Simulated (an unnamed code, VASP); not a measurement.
## Two plane-wave programs on KF

Contents of INCAR:

```
SYSTEM = KF
PREC = Accurate
ENCUT = 600
EDIFF = 1E-6
ISMEAR = 0
SIGMA = 0.02
LREAL = .False.
LASPH = .True.
NELM = 120
ALGO = Normal
ISIF = 2
LWAVE = .False.
LCHARG = .True.
GGA = PE
LELF = .True.
LVHAR = .True.
NBANDS = 15
GGA_COMPAT = .False.
```

KPOINTS

```
Automatic mesh
0
Gamma
  8 8 8
  0 0 0
```

File POSCAR:

```
KF
1.0
    0.0000000000      2.5963052727      2.5963052727
    2.5963052727      0.0000000000      2.5963052727
    2.5963052727      2.5963052727      0.0000000000
K F
1 1
Direct
    0.0000000000      0.0000000000      0.0000000000
    0.5000000000      0.5000000000      0.5000000000
```

Input for the unnamed code:

```yaml
crystal:
  lattice:
    - [0.0, 2.5963052727, 2.5963052727]
    - [2.5963052727, 0.0, 2.5963052727]
    - [2.5963052727, 2.5963052727, 0.0]
  atoms:
    - { symbol: K, position: [0.0, 0.0, 0.0] }
    - { symbol: F, position: [0.5, 0.5, 0.5] }
basis:
  ecutwfc: 420
kpoints:
  mp_grid: { grid: [8, 8, 8] }
hamiltonian:
  xc: pbe
scf:
  occupations: { method: gaussian, width: 0.02 }
output:
  forces: true
  stress: true
  eigenvalues: true
  write_density: true
  write_potential: true
  elf: true
  volumetric_format: npy
```

Alike in both runs: task single point; functional PBE; k mesh 8 × 8 × 8; occupations gaussian, width 0.02 eV; no spin polarisation.

|  | VASP | unnamed code |
| --- | --- | --- |
| version | VASP 6.6.1 | unnamed code |
| potentials or method | VASP PAW PBE potentials, release 64 (K_sv, F) | scalar-relativistic, plane waves, PAW |
| plane-wave cutoff (eV) | 600 | 420 |
| valence electrons in the cell | 16 | 16 |

```tsv
	VASP	unnamed code	unnamed code less VASP
gap on the k mesh at the Fermi level (eV)	6.64	6.66	+0.017
least direct gap on the mesh (eV)	6.64	6.66	+0.017
pressure (GPa)	5.2	5.1	-0.10
```

Run times:

|  | unnamed code | VASP |
| --- | --- | --- |
| wall time | 0.63 s | not given |
| run on | 1 thread | 1 core |
| processor | Intel Xeon 6975P-C (Granite Rapids) | Intel Xeon 8259CL |
| launch command | `dft run input.yaml --threads 1 --pin off --max-ram 2560MiB --backend cpu --events-out ev --progress --plain --runs-dir out` | `mpirun -np 1 vasp_std > vasp.out` |

Each time is that of a single run on a shared host, so it is rough. A run may also have computed things that aren't shown. The unnamed code was a development build.
